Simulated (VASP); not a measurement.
Set up this calculation in VASP 6.6.1, as the native input.

| Property | Result |
| --- | --- |
| Task | single point |
| Functional | PBE |
| Dispersion | D3(BJ) |
| Potentials or basis | VASP PAW PBE potentials, release 64 (Zr_sv, Se, Nb_sv, Te) |
| Cutoff | 400 eV |
| k mesh | 9 × 9 × 1 |
| Occupations | gaussian, width 0.1 eV |
| Spin | no spin polarisation |
| Dipole correction | yes |
| Further INCAR settings | ALGO = Normal; EDIFF = 1e-06; NBANDS = 34; NELMDL = -8 |

The structure of ZrNbTe2Se2 lies in POSCAR:

```
ZrNbTe2Se2
1.0
    3.6744287316      0.0000000000      0.0000000000
   -1.8372143658      3.1821486259      0.0000000000
    0.0000000000      0.0000000000     24.4404067438
Zr Se Nb Te
1 2 1 2
Direct
    0.0000000000      0.0000000000      0.2493331242
    0.3333333333      0.6666666667      0.3145449263
    0.6666666667      0.3333333333      0.1841213220
    0.3333333333     -0.3333333333      0.5128395150
    0.6666666667      0.3333333333      0.5896140312
    1.0000000000      0.0000000000      0.4360649989
```

This cell differs from its parent crystal: layers slid over each other.

One way to write it, as run:

INCAR

```
PREC = Accurate
ENCUT = 400
EDIFF = 1E-6
ISMEAR = 0
SIGMA = 0.1
LREAL = F
LASPH = T
NELM = 120
ALGO = Normal
ISIF = 2
LWAVE = F
LCHARG = F
LDIPOL = T
IDIPOL = 3
DIPOL = 0.5 0.5 0.381
GGA = PE
IVDW = 12
NBANDS = 34
GGA_COMPAT = F
NELMDL = -8
```

KPOINTS

```
Automatic mesh
0
Gamma
  9 9 1
```

Potentials or basis: VASP PAW PBE potentials, release 64 (Zr_sv, Se, Nb_sv, Te).

The run is started by

```console
$ cat potpaw_PBE.64/Zr_sv/POTCAR potpaw_PBE.64/Se/POTCAR potpaw_PBE.64/Nb_sv/POTCAR potpaw_PBE.64/Te/POTCAR > POTCAR
$ mpirun -np 1 vasp_std > vasp.out
```

It gave:

The largest force is 0.551 eV/Å, the band gap on the k mesh is zero (an odd number of electrons rules out a gap without spin polarisation) and the dispersion energy per atom is -0.401 eV.

Caveat: the cell differs from its parent crystal (layers slid over each other); spin-orbit coupling is left out, which moves the levels of the heavy elements; an odd number of electrons without spin polarisation forces a metal; a magnetic or distorted state may lie lower.

Wall time 5.3 min on 1 thread of Intel(R) Xeon(R) Processor (Emerald Rapids), with other jobs on the host, peak memory 0.34 GiB.
